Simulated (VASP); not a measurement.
Runs of VASP 6.6.1 on Lu. The structure is that of space group Fm-3m (No. 225), or close to it. The cells are those of the table. This isn't the form of Lu at room conditions, which is hcp.

| task | cell | gap on the mesh (eV) | pressure (GPa) |
| --- | --- | --- | --- |
| electric field gradients | a = 3.423 Å, angles 60.0°, 1 atom | none | 1.0 |
| single point | a = 3.469 Å, angles 60.0°, 1 atom | none | (b) |
| electric field gradients | a = 3.400 Å, angles 60.0°, 1 atom | none | 2.0 |
| single point | a = 3.446 Å, angles 60.0°, 1 atom | none | (a) |
| electric field gradients | a = 3.446 Å, angles 60.0°, 1 atom | none | 0.1 |

Alike in all rows: level PBE; potentials or basis VASP PAW PBE potentials, release 64 (Lu); no spin polarisation; k mesh 15 × 15 × 15; cutoff (eV) 520; smearing fermi-dirac 0.05 eV.

Task: Fill in the values left out.

Result: (a) 0.2; (b) -0.7.

Caveats: spin-orbit coupling is left out, which moves the levels of the heavy elements.

A k mesh can miss the band edges, and the runs leave out spin-orbit coupling on Lu.

A gap of «none» marks levels without a gap at the run's occupations.

Timing: 5 timed runs behind this needed 39 to 47 s of wall time each (median 44 s), on one MPI rank of AMD EPYC 9R45 (Zen 5). Launch command: `mpirun -np 1 vasp_std > vasp.out`. The hosts were shared, so the times are rough.
